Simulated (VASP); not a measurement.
# WS2: single point with PBE+D3(BJ)

WS2:

```xyz
6
Lattice="3.2488 0.0000 0.0000 -1.6244 2.8135 0.0000 0.0000 0.0000 12.5098" Properties=species:S:1:pos:R:3 pbc="T T T"
W     0.0000    1.8757    9.3824
W     1.6244    0.9378    3.1275
S     0.0000    1.8757    1.5815
S     1.6244    0.9378    7.8364
S     0.0000    1.8757    4.6735
S     1.6244    0.9378   10.9284
```

This cell differs from its parent crystal: equal strain along all axes, cell held: +3.0 %, then relaxed in part.

```json
{
  "Program": "VASP 6.6.1",
  "Task": "single point",
  "Functional": "PBE",
  "Dispersion": "D3(BJ)",
  "Potentials or basis": "VASP PAW PBE potentials, release 64 (W_sv, S)",
  "Cutoff": "520 eV",
  "k mesh": "12 × 12 × 4",
  "Occupations": "gaussian, width 0.02 eV",
  "Spin": "no spin polarisation"
}
```

* Pressure: -5.9 GPa
* Largest force: 0.007 eV/Å
* Band gap on the k mesh: 0.80 eV (least direct gap 1.50 eV)
* Dispersion energy per atom: -0.396 eV

Forces in eV/Å, atoms in the order of the input:
```
W    0.000  0.000  0.000
W    0.000  0.000  0.000
S    0.000  0.000 -0.007
S    0.000  0.000 -0.007
S    0.000  0.000  0.007
S    0.000  0.000  0.007
```

Stress tensor (GPa, compression positive):
```
-8.08  0.00  0.00
 0.00 -8.08  0.00
 0.00  0.00 -1.63
```

Levels at points of the mesh, in eV from the valence-band top:
| k point | band 23 | band 24 | band 25 | band 26 | band 27 | band 28 | band 29 | band 30 |
| --- | --- | --- | --- | --- | --- | --- | --- | --- |
| (0.00, 0.00, 0.00) | -2.49 | -1.51 | -0.92 | 0.00 | 1.99 | 1.99 | 1.99 | 1.99 |
| (0.50, 0.00, 0.00) | -2.27 | -2.12 | -1.71 | -1.52 | 1.82 | 1.86 | 2.24 | 2.35 |
| (0.00, 0.00, 0.50) | -2.51 | -2.51 | -0.25 | -0.25 | 1.99 | 1.99 | 1.99 | 1.99 |
| (0.50, 0.00, 0.50) | -2.20 | -2.20 | -1.60 | -1.60 | 1.84 | 1.84 | 2.31 | 2.31 |

It took 87 s on 1 thread of Intel(R) Xeon(R) 6975P-C (Granite Rapids), on a shared host, peak memory 0.35 GiB.

Caveat: the cell differs from its parent crystal (equal strain along all axes, cell held: +3.0 %, then relaxed in part); the stress differs along the axes, from -8 to -2 GPa; spin-orbit coupling is left out, which moves the levels of the heavy elements. A k mesh can miss the band edges.
